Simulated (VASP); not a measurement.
# NiO2: single point with PBEsol

NiO2:

```
Ni O
1.0
     2.76565    0.00000    0.00000
    -1.38283    2.39513    0.00000
     0.00000    0.00000    5.03875
Ni O
1 2
Direct
  0.00000 0.00000 0.50000
  0.66667 0.33333 0.68766
  0.33333 0.66667 0.31234
```

This cell differs from its parent crystal: c/a of the conventional cell at fixed volume 1.8219.

```
Program             : VASP 6.6.1
Task                : single point
Functional          : PBEsol
Potentials or basis : VASP PAW PBE potentials, release 64 (Ni_sv_GW, O)
Cutoff              : 700 eV
k mesh              : 12 × 12 × 6
Occupations         : gaussian, width 0.05 eV
Spin                : no spin polarisation
```

```
Pressure               : 1.5 GPa
Largest force          : 0.029 eV/Å
Band gap on the k mesh : 1.10 eV (least direct gap 1.32 eV)
```

Forces in eV/Å, atoms in the order of the input:
```
Ni   0.000  0.000  0.000
O    0.000  0.000 -0.029
O    0.000  0.000  0.029
```

Stress tensor (GPa, compression positive):
```
 2.66  0.00  0.00
 0.00  2.66  0.00
 0.00  0.00 -0.67
```

Levels at points of the mesh, in eV from the valence-band top:
```tsv
k point	band 12	band 13	band 14	band 15	band 16	band 17	band 18	band 19
(0.00, 0.00, 0.00)	-1.08	-1.07	-1.07	-0.31	2.36	2.36	7.57	11.09
(0.50, 0.00, 0.00)	-2.06	-1.70	-1.65	-0.98	1.73	2.26	12.43	13.48
(0.00, 0.00, 0.50)	-1.85	-1.08	-1.08	-0.10	2.37	2.37	9.47	9.68
(0.50, 0.00, 0.50)	-1.77	-1.70	-1.67	-1.02	1.72	2.23	11.84	12.88
```

Run time: 2.3 min on 1 thread of AMD EPYC 7R43 64-Core Processor (Zen 3), with other jobs on the host, peak memory 0.23 GiB.

Caveat: the PAW data sets were made with another functional, which shifts forces and pressure a little; the run has no spin polarisation. A k mesh can miss the band edges.
